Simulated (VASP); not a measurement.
Wanted: the native input for a VASP 6.6.1 run.

```yaml
Task: single point
Functional: PBE
Potentials_or_basis: VASP PAW PBE potentials, release 64 (Pr_3, Sb, Se), 4f in core
Cutoff: 500 eV
k_mesh: 4 × 4 × 4
Occupations: gaussian, width 0.1 eV
Spin: no spin polarisation
Dipole_correction: no
Mended: yes
Further_INCAR_settings: ALGO = Normal; EDIFF = 1e-06; NBANDS = 28
```

The structure of Pr2SbSe2 lies in POSCAR:

```
Pr2SbSe2
1.0
    5.5266058649      0.0000000000      0.0000000000
    0.0000000000      5.5266058649      0.0000000000
    0.0000000000      0.0000000000      5.9447889856
Pr Sb Se
2 1 2
Direct
    0.5000000000      0.5000000000      0.0000000000
    0.0000000000      0.0000000000      0.5000000000
    0.5000000000      0.5000000000      0.5000000000
    0.0000000000      0.5000000000      0.0000000000
    0.5000000000      0.0000000000      0.0000000000
```

The cell was built from a structure type or drawn by symmetry, and may not be a known phase.

One way to write it, as run:

INCAR

```
PREC = Accurate
ENCUT = 500
EDIFF = 1E-6
ISMEAR = 0
SIGMA = 0.1
LREAL = False
LASPH = True
NELM = 200
ALGO = Normal
ISIF = 2
LWAVE = False
LCHARG = False
GGA = PE
NBANDS = 28
GGA_COMPAT = False
LMAXMIX = 6
```

KPOINTS

```
regular mesh
0
Gamma
  4 4 4
```

Potentials or basis: VASP PAW PBE potentials, release 64 (Pr_3, Sb, Se), 4f in core.

Launch:

```console
$ cat potpaw_PBE.64/Pr_3/POTCAR potpaw_PBE.64/Sb/POTCAR potpaw_PBE.64/Se/POTCAR > POTCAR
$ mpirun -np 1 vasp_std > vasp.out
```

It gave:

```yaml
Pressure: 0.0 GPa
Band_gap_on_the_k_mesh: zero (an odd number of electrons rules out a gap without spin polarisation)
```

Caveat: spin-orbit coupling is left out, which moves the levels of the heavy elements; the 4f electrons are frozen in the core, so they carry no moment and show no levels; the run has no spin polarisation.

Run time: 39 s on 1 thread of Intel(R) Xeon(R) 6975P-C (Granite Rapids), on a shared host, peak memory 0.31 GiB.
